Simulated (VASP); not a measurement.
Write the native input for VASP 6.6.1 that does the following.

```
Task                   : single point
Functional             : PBE
Potentials or basis    : VASP PAW PBE potentials, release 64 (Er_3, Sc_sv, Sb), 4f in core
Cutoff                 : 500 eV
k mesh                 : 6 × 6 × 6
Occupations            : gaussian, width 0.1 eV
Spin                   : no spin polarisation
Dipole correction      : no
Further INCAR settings : ALGO = Normal; EDIFF = 1e-06; NBANDS = 32
```

The structure of ErSc2Sb3 lies in POSCAR:

```
ErSc2Sb3
1.0
   -2.1459295638      2.9817685138      6.2250400564
    2.1459295638     -2.9817685138      6.2250400564
    2.1459295638      2.9817685138     -6.2250400564
Er Sc Sb
1 2 3
Direct
    0.0000000000      0.5000000000      0.5000000000
    0.6642962617      0.1642962617      0.5000000000
    0.3357037383      0.8357037383      0.5000000000
    0.1737189612      0.1737189612      0.0000000000
    0.8262810388      0.8262810388      0.0000000000
    0.5000000000      0.5000000000      0.0000000000
```

The cell was generated, and may not be a known phase.

One way to write it, as run:

INCAR

```
  PREC = Accurate
  ENCUT = 500
  EDIFF = 1E-6
  ISMEAR = 0
  SIGMA = 0.1
  LREAL = F
  LASPH = T
  NELM = 200
  ALGO = Normal
  ISIF = 2
  LWAVE = F
  LCHARG = F
  GGA = PE
  NBANDS = 32
  GGA_COMPAT = F
  LMAXMIX = 6
```

KPOINTS

```
Automatic mesh
0
Gamma
  6 6 6
```

Potentials or basis: VASP PAW PBE potentials, release 64 (Er_3, Sc_sv, Sb), 4f in core.

The run is started by

```sh
$ cat potpaw_PBE.64/Er_3/POTCAR potpaw_PBE.64/Sc_sv/POTCAR potpaw_PBE.64/Sb/POTCAR > POTCAR
$ mpirun -np 1 vasp_std > vasp.out
```

Results of the run:

```
Pressure               : 0.5 GPa
Largest force          : 0.006 eV/Å
Band gap on the k mesh : zero (bands 23 and 24 overlap by 1.36 eV)
```

Caveat: spin-orbit coupling is left out, which moves the levels of the heavy elements; the 4f electrons are frozen in the core, so they carry no moment and show no levels.

It took 11 min on 1 thread of AMD EPYC 7R43 64-Core Processor (Zen 3), on a shared host, peak memory 0.48 GiB.
